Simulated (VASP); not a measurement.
Wanted: the native input for a VASP 6.6.1 run.

* Task: single point
* Functional: r2SCAN
* Potentials or basis: VASP PAW PBE potentials, release 64 (Co)
* Cutoff: 520 eV
* k mesh: 11 × 11 × 15
* Occupations: fermi-dirac, width 0.1 eV
* Spin: no spin polarisation
* Dipole correction: no
* Further INCAR settings: ALGO = Normal; EDIFF = 1e-07; NBANDS = 20

The system is Co.

```
Co
1.0
     3.90977    0.00000    0.00000
    -1.95488    3.38596    0.00000
     0.00000    0.00000    2.39726
Co
3
Direct
  0.00000 0.00000 0.00000
  0.33333 0.66667 0.50000
  0.66667 0.33333 0.50000
```

This cell differs from its parent crystal: volume scaled by 1.04.

These files were run (other wordings do the same):

POSCAR

```
Co
1.0
    3.9097677107      0.0000000000      0.0000000000
   -1.9548838554      3.3859581603      0.0000000000
    0.0000000000      0.0000000000      2.3972574033
Co
3
Direct
    0.0000000000      0.0000000000      0.0000000000
    0.3333333333      0.6666666667      0.5000000000
    0.6666666667      0.3333333333      0.5000000000
```

INCAR.step1

```
PREC     = Accurate       # precision mode
ENCUT    = 520            # plane-wave cutoff, eV
ISMEAR   = -1             # smearing method
SIGMA    = 0.1            # smearing width, eV
LREAL    = F              # projectors in reciprocal space
LASPH    = T              # aspherical terms in the spheres
NELM     = 100            # most SCF steps
NBANDS   = 20             # bands
GGA      = PE             # functional
ALGO     = Normal         # electronic algorithm
EDIFF    = 1E-4           # SCF threshold, eV
LWAVE    = T              # write WAVECAR
LCHARG   = F              # write CHGCAR
```

INCAR.step2

```
PREC     = Accurate       # precision mode
ENCUT    = 520            # plane-wave cutoff, eV
EDIFF    = 1E-7           # SCF threshold, eV
ISMEAR   = -1             # smearing method
SIGMA    = 0.1            # smearing width, eV
LREAL    = F              # projectors in reciprocal space
LASPH    = T              # aspherical terms in the spheres
NELM     = 100            # most SCF steps
ALGO     = Normal         # electronic algorithm
ISIF     = 2              # what is computed and relaxed
LWAVE    = F              # write WAVECAR
LCHARG   = F              # write CHGCAR
METAGGA  = R2SCAN         # meta-GGA
LMIXTAU  = T            
NBANDS   = 20             # bands
ISTART   = 1
```

KPOINTS

```
Automatic mesh
0
Gamma
  11 11 15
```

Potentials or basis: VASP PAW PBE potentials, release 64 (Co).

Run with:

```sh
$ cat potpaw_PBE.64/Co/POTCAR > POTCAR
$ cp INCAR.step1 INCAR
$ mpirun -np 1 vasp_std > vasp.out
$ cp INCAR.step2 INCAR
$ mpirun -np 1 vasp_std > vasp.out
```

It gave:

```
Pressure : -9.2 GPa
```

Caveat: the PAW data sets were made with another functional, which shifts forces and pressure a little; the run has no spin polarisation.

Run time: 4.3 min on 1 thread of Intel(R) Xeon(R) Platinum 8488C (Sapphire Rapids), on a shared host, peak memory 0.2 GiB.
